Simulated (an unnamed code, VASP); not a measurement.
Ta in VASP and in the unnamed code

```
Ta
1.0
     2.34786   -1.68015    0.00000
     2.34786    1.68015    0.00000
     0.00000    0.00000    9.30942
Ta
4
Cartesian
  2.3479 -0.8400 1.1637
  2.3479 -0.8401 5.8184
  2.3479 0.8400 8.1457
  2.3479 0.8401 3.4910
```

Alike in both runs: functional PBE; k mesh 6 × 6 × 2; occupations gaussian, width 0.1 eV; no spin polarisation.

The unnamed code relaxed the structure, and its values are those at the end. VASP's run is a single point on that final structure, the one shown.

```csv
,VASP,unnamed code
version,VASP 6.6.1,unnamed code
potentials or method,"VASP PAW PBE potentials, release 64 (Ta_pv)","scalar-relativistic, plane waves, PAW"
plane-wave cutoff (eV),520,420
valence electrons in the cell,44,52
```

|  | VASP | unnamed code | unnamed code less VASP |
| --- | --- | --- | --- |
| gap on the k mesh at the Fermi level (eV) | none | none | - |
| pressure (GPa) | 0.1 | 0.0 | -0.08 |

A gap of «none» marks a metal or a gap that the smearing closes. VASP's potentials hold 44 valence electrons a cell and the unnamed code's 52, so a difference there can come from the potentials and not from the codes.

The k mesh is coarse, so the values compare programs but aren't converged. Spin-orbit coupling is off throughout.
